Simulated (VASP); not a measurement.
# BaTiO3 (R3m) in VASP: further runs

Aim: see how the results for BaTiO3 move with the level of theory and the settings. Levels: BLYP+D3(BJ), PBEsol+D3(BJ). Tasks: single point.

Program: VASP 6.6.1. These are calculated values, not measurements. Logs are shortened: lines on timing, memory, paths and dates and some standing lists are left out, and cuts for length are marked.

**1. The cell of the first run**

Symmetry: R3m, No. 160, trigonal system. The conventional cell has a = 5.686 Å, b = 5.686 Å, c = 6.998 Å, α = 90.00°, β = 90.00°, γ = 120.00°. Ba (site symmetry 3m) has 12 O at 2.78 to 2.93 Å and 8 Ti at 3.41 to 3.59 Å within 3.7 Å. Within 2.5 Å of Ti (site symmetry 3m) lie 6 O at 1.88 to 2.15 Å. O (site symmetry m) has 2 Ti at 1.88 to 2.15 Å within 2.5 Å.

**2. Single point, BLYP+D3(BJ)**

INCAR

```
SYSTEM = BaTiO3
AGGAC = 1.0
AGGAX = 1.0
ALDAC = 0.0
ALDAX = 1.0
ALGO = Normal
EDIFF = 1E-6
ENCUT = 1340
GGA = B5
GGA_COMPAT = .FALSE.
ISIF = 2
ISMEAR = 0
IVDW = 12
LASPH = .TRUE.
LCHARG = .TRUE.
LELF = .TRUE.
LREAL = .FALSE.
LVHAR = .TRUE.
LWAVE = .FALSE.
NBANDS = 28
NELM = 120
PREC = Accurate
SIGMA = 0.01
VDW_A1 = 0.4298
VDW_A2 = 4.2359
VDW_S6 = 1.0
VDW_S8 = 2.6996
```

KPOINTS

```
k-points
0
G
  6 6 6
  0 0 0
```

POSCAR

```
BaTiO3
1.0
    2.8430292607      1.6414237090      2.3326276406
   -2.8430292607      1.6414237090      2.3326276406
    0.0000000000     -3.2828474179      2.3326276406
Ba Ti O
1 1 3
Direct
   -0.0032500885     -0.0032500885     -0.0032500885
    0.4843381972      0.4843381972      0.4843381972
    0.5101936884      0.5101936884      0.0177245174
    0.0177245174      0.5101936884      0.5101936884
    0.5101936884      0.0177245174      0.5101936884
```

Potentials or basis: VASP PAW PBE potentials, release 64 (Ba_sv, Ti_sv, O_h).

Launch:

```
cat potpaw_PBE.64/Ba_sv/POTCAR potpaw_PBE.64/Ti_sv/POTCAR potpaw_PBE.64/O_h/POTCAR > POTCAR
mpirun -np 1 vasp_std > vasp.out
```

OUTCAR:

```text
SYSTEM = BaTiO3
   EDIFF = 1E-6
   ENCUT = 1340
   GGA = B5
   ISIF = 2
   ISMEAR = 0
   IVDW = 12
   LASPH = .TRUE.
   LREAL = .FALSE.
   NELM = 120
   PREC = Accurate
 IVDW          = 12

 ion  position               nearest neighbor table
   1  0.997  0.997  0.997-   4 2.78   5 2.78   3 2.78   5 2.85   4 2.85   4 2.85   5 2.85   3 2.85
                             3 2.85   4 2.93   5 2.93   3 2.93   2 3.41   2 3.46   2 3.46   2 3.46
   2  0.484  0.484  0.484-   3 1.88   4 1.88   5 1.88   3 2.15   4 2.15   5 2.15   1 3.41   1 3.46
                             1 3.46   1 3.46   1 3.51   1 3.51   1 3.51   1 3.59
   3  0.510  0.510  0.018-   2 1.88   2 2.15   1 2.78   1 2.85   1 2.85   1 2.93
   4  0.018  0.510  0.510-   2 1.88   2 2.15   1 2.78   1 2.85   1 2.85   1 2.93
   5  0.510  0.018  0.510-   2 1.88   2 2.15   1 2.78   1 2.85   1 2.85   1 2.93

  LATTYP: Found a trigonal (rhomboedric) cell.
 ALAT       =     4.0271874651
 COS(alpha) =     0.0032437631

  Lattice vectors:

 A1 = (   2.8430292607,   1.6414237090,   2.3326276406)
 A2 = (  -2.8430292607,   1.6414237090,   2.3326276406)
 A3 = (   0.0000000000,  -3.2828474179,   2.3326276406)

Analysis of symmetry for initial positions (statically):
=====================================================================
 Subroutine PRICEL returns:
 Original cell was already a primitive cell.

 Routine SETGRP: Setting up the symmetry group for a
 trigonal (rhombohedral) supercell.

 Subroutine GETGRP returns: Found  6 space group operations
 (whereof  6 operations were pure point group operations)
 out of a pool of 12 trial point group operations.

The static configuration has the point symmetry C_3v.

Analysis of symmetry for dynamics (positions and initial velocities):
=====================================================================
 Subroutine PRICEL returns:
 Original cell was already a primitive cell.

 Routine SETGRP: Setting up the symmetry group for a
 trigonal (rhombohedral) supercell.

 Subroutine GETGRP returns: Found  6 space group operations
 (whereof  6 operations were pure point group operations)
 out of a pool of 12 trial point group operations.

The dynamic configuration has the point symmetry C_3v.

 Subroutine INISYM returns: Found  6 space group operations
 (whereof  6 operations are pure point group operations),
 and found     1 'primitive' translations

----------------------------------------------------------------------------------------

                                     Primitive cell

  volume of cell :      65.3129

  direct lattice vectors                    reciprocal lattice vectors
     2.843029261  1.641423709  2.332627641     0.175868749  0.101537870  0.142900362
    -2.843029261  1.641423709  2.332627641    -0.175868749  0.101537870  0.142900362
     0.000000000 -3.282847418  2.332627641     0.000000000 -0.203075739  0.142900362

  length of vectors
     4.027187465  4.027187465  4.027187465     0.248314859  0.248314859  0.248314859

  position of ions in fractional coordinates (direct lattice)
     0.996749911  0.996749911  0.996749911
     0.484338197  0.484338197  0.484338197
     0.510193688  0.510193688  0.017724517
     0.017724517  0.510193688  0.510193688
     0.510193688  0.017724517  0.510193688

  ion indices of the primitive-cell ions
   primitive index   ion index
                 1           1
                 2           2
                 3           3
                 4           4
                 5           5

----------------------------------------------------------------------------------------

 KPOINTS: k-points

Automatic generation of k-mesh.
 Grid dimensions read from file:
 generate k-points for:    6    6    6

 Generating k-lattice:

  Cartesian coordinates                     Fractional coordinates (reciprocal lattice)
     0.029311458  0.016922978  0.023816727     0.166666667 -0.000000000 -0.000000000
    -0.029311458  0.016922978  0.023816727    -0.000000000  0.166666667 -0.000000000
     0.000000000 -0.033845957  0.023816727     0.000000000  0.000000000  0.166666667

  Length of vectors
     0.041385810  0.041385810  0.041385810

  Shift w.r.t. Gamma in fractional coordinates (k-lattice)
     0.000000000  0.000000000  0.000000000

 Subroutine IBZKPT returns following result:
 ===========================================

 Found     32 irreducible k-points:

 Following reciprocal coordinates:
            Coordinates               Weight
  0.000000  0.000000  0.000000      1.000000
  0.166667  0.000000 -0.000000      6.000000
  0.333333  0.000000 -0.000000      6.000000
  0.500000  0.000000  0.000000      3.000000
  0.166667  0.166667 -0.000000      6.000000
  0.333333  0.166667 -0.000000     12.000000
[... 16 lines left out ...]
  0.500000  0.500000  0.166667      6.000000
 -0.333333  0.500000  0.166667     12.000000
 [... further k-points ...]
   k-points           NKPTS =     32   k-points in BZ     NKDIM =     32   number of bands    NBANDS=     28
   number of dos      NEDOS =    301   number of ions     NIONS =      5
   total plane-waves  NPLWV = 110592
   dimension x,y,z NGX =    48 NGY =   48 NGZ =   48
   dimension x,y,z NGXF=    96 NGYF=   96 NGZF=   96
   ions per type =               1   1   3
   NGX,Y,Z   is equivalent  to a cutoff of  19.81, 19.81, 19.81 a.u.
   NGXF,Y,Z  is equivalent  to a cutoff of  39.63, 39.63, 39.63 a.u.
 SYSTEM =  BaTiO3
   PREC   = accura    normal or accurate (medium, high low for compatibility)
   ISTART =      0    job   : 0-new  1-cont  2-samecut
   ICHARG =      2    charge: 1-file 2-atom 10-const
   ISPIN  =      1    spin polarized calculation?
   LNONCOLLINEAR =      F non collinear calculations
   LSORBIT =      F    spin-orbit coupling
   LASPH  =      T    aspherical Exc in radial PAW
   ENCUT  = 1340.0 eV  98.49 Ry    9.92 a.u.  12.02 12.02 12.02*2*pi/ulx,y,z
   NELM   =    120;   NELMIN=  2; NELMDL= -5     # of ELM steps
   EDIFF  = 0.1E-05   stopping-criterion for ELM
   LREAL  =      F    real-space projection
   EDIFFG = 0.1E-04   stopping-criterion for IOM
   NSW    =      0    number of steps for IOM
   IBRION =     -1    ionic relax: 0-MD 1-quasi-New 2-CG
   NFREE  =      0    steps in history (QN), initial steepest desc. (CG)
   ISIF   =      2    stress and relaxation
   ISYM   =      2    0-nonsym 1-usesym 2-fastsym
   POTIM  = 0.5000    time-step for ionic-motion
   TEBEG  =    0.0;   TEEND  =   0.0 temperature during run
   PSTRESS=    0.0 pullay stress
   NELECT =      40.0000    total number of electrons
   NUPDOWN=      -1.0000    fix difference up-down
   EMIN   =  10.00;   EMAX   =-10.00  energy-range for DOS
   EFERMI =   0.00;   METHOD = LEGACY
   ISMEAR =     0;   SIGMA  =   0.01  broadening in eV -4-tet -1-fermi 0-gaus
   EFERMI_NEDOS =   21; number of points for ismear=-14 and -15
   IALGO  =     38    algorithm
   IMIX   =      4    mixing-type and parameters
     AMIX     =   0.40;   BMIX     =  1.00
     AMIX_MAG =   1.60;   BMIX_MAG =  1.00
  volume/ion in A,a.u.               =      13.06        88.15
  Fermi-wavevector in a.u.,A,eV,Ry     =   1.390258  2.627206 26.297559  1.932816
  Thomas-Fermi vector in A             =   2.514210
   LORBIT       =      0    0 simple, 1 ext, 2 COOP (PROOUT), +10 PAW based schemes
   GGA     = B5    functional components
   LHFCALC =     F    Hartree Fock is set to
   AEXX    =    0.0000 exact exchange contribution
   IVDW    =    12    specifies the selected vdW correction
   LEPSILON=     F    determine dielectric tensor
   LRPA    =     F    only Hartree local field effects (RPA)
 non-spin polarized calculation
 Gauss-broadening in eV      SIGMA  =   0.01
  energy-cutoff  :     1340.00
  volume of cell :       65.31
 maximum number of plane-waves:      7296
   NGX = 25   NGY = 25   NGZ = 25

 number of electron      40.0000001 magnetization

 Free energy of the ion-electron system (eV)
  ---------------------------------------------------
  ext. energy  EPLUGINS =         0.00000000
  ---------------------------------------------------
  free energy    TOTEN  =       -38.15348123 eV

  energy without entropy =      -38.15348123  energy(sigma->0) =      -38.15348123

 E-fermi :   4.4123     XC(G=0): -10.6310

 val. band max:        4.3225212515   @ k =   0.5000   0.5000   0.5000
 cond. band min:       6.7141413761   @ k =   0.0000   0.0000   0.0000
 fundamental gap:      2.3916201246
 Fermi energy:         4.4123156540

 k-point     1 :       0.0000    0.0000    0.0000
  band No.  band energies     occupation
      1     -51.8496      2.00000
      2     -28.2404      2.00000
      3     -28.2376      2.00000
      4     -28.2376      2.00000
      5     -20.4810      2.00000
      6     -12.3393      2.00000
[... 20 lines left out ...]
     27       9.5845      0.00000
     28      11.8194      0.00000

 k-point     2 :       0.1667    0.0000   -0.0000
  band No.  band energies     occupation
      1     -51.8494      2.00000
      2     -28.2507      2.00000
      3     -28.2388      2.00000
      4     -28.2371      2.00000
      5     -20.4554      2.00000
      6     -12.3560      2.00000
[... 20 lines left out ...]
     27      10.0907      0.00000
     28      12.4457      0.00000

 k-point     3 :       0.3333    0.0000   -0.0000
  band No.  band energies     occupation
      1     -51.8489      2.00000
      2     -28.2743      2.00000
      3     -28.2380      2.00000
      4     -28.2362      2.00000
      5     -20.4032      2.00000
      6     -12.4645      2.00000
[... 20 lines left out ...]
     27      11.2683      0.00000
     28      12.7042      0.00000

 k-point     4 :       0.5000    0.0000    0.0000
  band No.  band energies     occupation
      1     -51.8487      2.00000
      2     -28.2861      2.00000
      3     -28.2375      2.00000
      4     -28.2358      2.00000
      5     -20.3766      2.00000
      6     -12.5394      2.00000
[... 578 lines left out ...]
     27      11.9063      0.00000
     28      12.8632      0.00000

 k-point    23 :       0.5000    0.5000    0.1667
  band No.  band energies     occupation
      1     -51.8475      2.00000
      2     -28.2833      2.00000
      3     -28.2816      2.00000
      4     -28.2463      2.00000
      5     -20.2936      2.00000
      6     -11.8673      2.00000
[... 20 lines left out ...]
     27      12.8692      0.00000
     28      13.2147      0.00000

 k-point    24 :      -0.3333    0.5000    0.1667
  band No.  band energies     occupation
      1     -51.8478      2.00000
      2     -28.2832      2.00000
      3     -28.2709      2.00000
      4     -28.2468      2.00000
      5     -20.3103      2.00000
      6     -12.0357      2.00000
[... 20 lines left out ...]
     27      12.5363      0.00000
     28      13.0050      0.00000

 [... further k-points ...]

------------------------ aborting loop because EDIFF is reached ----------------------------------------

 Edisp (eV)   -3.00991

 E8    (eV) :    -2.2517

  FORCE on cell =-STRESS in cart. coord.  units (eV):
  Direction    XX          YY          ZZ          XY          YZ          ZX
  --------------------------------------------------------------------------------------
  -------------------------------------------------------------------------------------
  Total       0.76381     0.76381     0.71052    -0.00000     0.00000     0.00000
  in kB      18.73697    18.73697    17.42972    -0.00000     0.00000     0.00000
  external pressure =       18.30 kB  Pullay stress =        0.00 kB

 VOLUME and BASIS-vectors are now :
 -----------------------------------------------------------------------------
  energy-cutoff  :     1340.00
  volume of cell :       65.31
      direct lattice vectors                 reciprocal lattice vectors
     2.843029261  1.641423709  2.332627641     0.175868749  0.101537870  0.142900362
    -2.843029261  1.641423709  2.332627641    -0.175868749  0.101537870  0.142900362
     0.000000000 -3.282847418  2.332627641     0.000000000 -0.203075739  0.142900362

 POSITION                                       TOTAL-FORCE (eV/Angst)
 -----------------------------------------------------------------------------------
      0.00000      0.00000      6.97514         0.000000      0.000000      0.038446
      0.00000      0.00000      3.38934         0.000000      0.000000      0.105944
      0.00000      1.61670      2.42153         0.000000      0.048376     -0.048130
     -1.40010     -0.80835      2.42153        -0.041895     -0.024188     -0.048130
      1.40010     -0.80835      2.42153         0.041895     -0.024188     -0.048130
 -----------------------------------------------------------------------------------
    total drift:                                0.000000     -0.000000      0.000302

  FREE ENERGIE OF THE ION-ELECTRON SYSTEM (eV)
  ---------------------------------------------------
  free  energy   TOTEN  =       -41.1633920808 eV

  energy  without entropy=      -41.1633920808  energy(sigma->0) =      -41.16339208
```

It took 3.9 min on 1 thread of Intel Xeon Platinum 8488C (Sapphire Rapids), shared host; peak memory 0.49 GiB.

What came out:

```
Free energy                : -41.1634 eV
Pressure                   : 1.8 GPa
Largest force              : 0.106 eV/Å
Band gap on the k mesh     : 2.39 eV (least direct gap 2.81 eV)
Dispersion energy per atom : -0.602 eV
```

Forces on the atoms (eV/Å):
```
Ba   0.000  0.000  0.038
Ti   0.000  0.000  0.106
O    0.000  0.048 -0.048
O   -0.042 -0.024 -0.048
O    0.042 -0.024 -0.048
```

Caveat: the PAW data sets were made with another functional, which shifts forces and pressure a little; spin-orbit coupling is left out, which moves the levels of the heavy elements. A k mesh can miss the band edges.

**3. Single point, PBEsol+D3(BJ)**

This run uses another cell than the first one, of 12.35 Å³/atom.

INCAR

```
ALGO = Normal
EDIFF = 1E-6
ENCUT = 1340
GGA = PS
GGA_COMPAT = F
ISIF = 2
ISMEAR = 0
IVDW = 12
LASPH = T
LCHARG = F
LREAL = F
LWAVE = F
NBANDS = 28
NELM = 120
PREC = Accurate
SIGMA = 0.01
```

KPOINTS

```
k-points
0
Gamma
  6 6 6
```

POSCAR

```
BaTiO3
1.0
    2.7934875994      1.6128208175      2.2846270265
   -2.7934875994      1.6128208175      2.2846270265
    0.0000000000     -3.2256416350      2.2846270265
Ba Ti O
1 1 3
Direct
   -0.0003842920     -0.0003842920     -0.0003842920
    0.4910630260      0.4910630260      0.4910630260
    0.5082921412      0.5082921412      0.0119369865
    0.0119369865      0.5082921412      0.5082921412
    0.5082921412      0.0119369865      0.5082921412
```

Potentials or basis: VASP PAW PBE potentials, release 64 (Ba_sv, Ti_sv, O_h).

Launch:

```
cat potpaw_PBE.64/Ba_sv/POTCAR potpaw_PBE.64/Ti_sv/POTCAR potpaw_PBE.64/O_h/POTCAR > POTCAR
mpirun -np 1 vasp_std > vasp.out
```

It took 2 min on 1 thread of AMD EPYC 9R45 (Zen 5), shared host; peak memory 0.45 GiB.

The run converged. Its results:

```
Free energy                : -43.3634 eV
Pressure                   : 2.0 GPa
Largest force              : 0.032 eV/Å
Band gap on the k mesh     : 2.08 eV (least direct gap 2.31 eV)
Dispersion energy per atom : -0.275 eV
```

Forces in eV/Å, atoms in the order of the input:
```
Ba   0.000  0.000  0.032
Ti   0.000  0.000  0.014
O    0.000  0.002 -0.015
O   -0.001 -0.001 -0.015
O    0.001 -0.001 -0.015
```

Levels at points of the mesh, in eV from the valence-band top:
| k point | band 17 | band 18 | band 19 | band 20 | band 21 | band 22 | band 23 | band 24 |
| --- | --- | --- | --- | --- | --- | --- | --- | --- |
| (0.00, 0.00, 0.00) | -1.16 | -0.32 | -0.23 | -0.23 | 2.08 | 2.08 | 2.18 | 4.46 |
| (0.50, 0.00, 0.00) | -1.85 | -1.78 | -0.85 | -0.77 | 2.28 | 3.81 | 3.86 | 4.45 |
| (0.50, 0.50, 0.00) | -1.67 | -0.86 | -0.84 | -0.10 | 3.85 | 3.86 | 4.24 | 5.23 |
| (0.50, 0.50, 0.50) | -2.36 | -0.01 | -0.01 | 0.00 | 4.47 | 4.55 | 4.55 | 6.76 |

Caveat: the PAW data sets were made with another functional, which shifts forces and pressure a little; spin-orbit coupling is left out, which moves the levels of the heavy elements.
